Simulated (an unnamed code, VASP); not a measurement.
**Two plane-wave programs on SnSe5**

```
CELL_PARAMETERS angstrom
6.47263 0.00000 0.00000
-3.23631 5.60546 0.00000
0.00000 0.00000 3.91356
ATOMIC_POSITIONS crystal
Sn 0.00000 0.00000 0.00000
Se 0.65035 0.00000 0.50000
Se 0.66667 0.33333 0.00000
Se 0.34965 0.34965 0.50000
Se 0.00000 0.65035 0.50000
Se 0.33333 0.66667 0.00000
```

Change from the starting cell: species swapped into the MgPt5 type (P-62m, No. 189).

Alike in both runs: functional PBE; k mesh 6 × 6 × 10; occupations gaussian, width 0.1 eV; no spin polarisation.

The unnamed code relaxed the structure, and its values are those at the end. VASP's run is a single point on that final structure, the one shown.

|  | VASP | unnamed code |
| --- | --- | --- |
| version | VASP 6.6.1 | unnamed code |
| potentials or method | VASP PAW PBE potentials, release 64 (Sn_d, Se) | scalar-relativistic, plane waves, PAW |
| plane-wave cutoff (eV) | 520 | 420 |
| valence electrons in the cell | 44 | 94 |

```csv
,VASP,unnamed code,unnamed code less VASP
gap on the k mesh at the Fermi level (eV),none,none,-
pressure (GPa),0.0,0.0,-0.01
```

A gap of «none» marks a metal or a gap that the smearing closes. With one functional, cell and mesh, what is left measures potentials, basis and numerics. VASP's potentials hold 44 valence electrons a cell and the unnamed code's 94, so a difference there can come from the potentials and not from the codes.

Time and hardware:

|  | unnamed code | VASP |
| --- | --- | --- |
| wall time | 181 s | not given |
| run on | 1 thread | 1 core |
| processor | Arm Neoverse V1 | AMD EPYC 9R45 (Zen 5) |
| launch command | `dft run input.yaml --threads 1 --pin off --max-ram 2560MiB --backend cpu --events-out ev --progress --plain --runs-dir out` | `mpirun -np 1 vasp_std > vasp.out` |

Each time is that of a single run on a host shared with other jobs, which can slow it. The unnamed code's time covers its whole relaxation, of 5 steps. The unnamed code was a development build. These times show the scale of the cost.
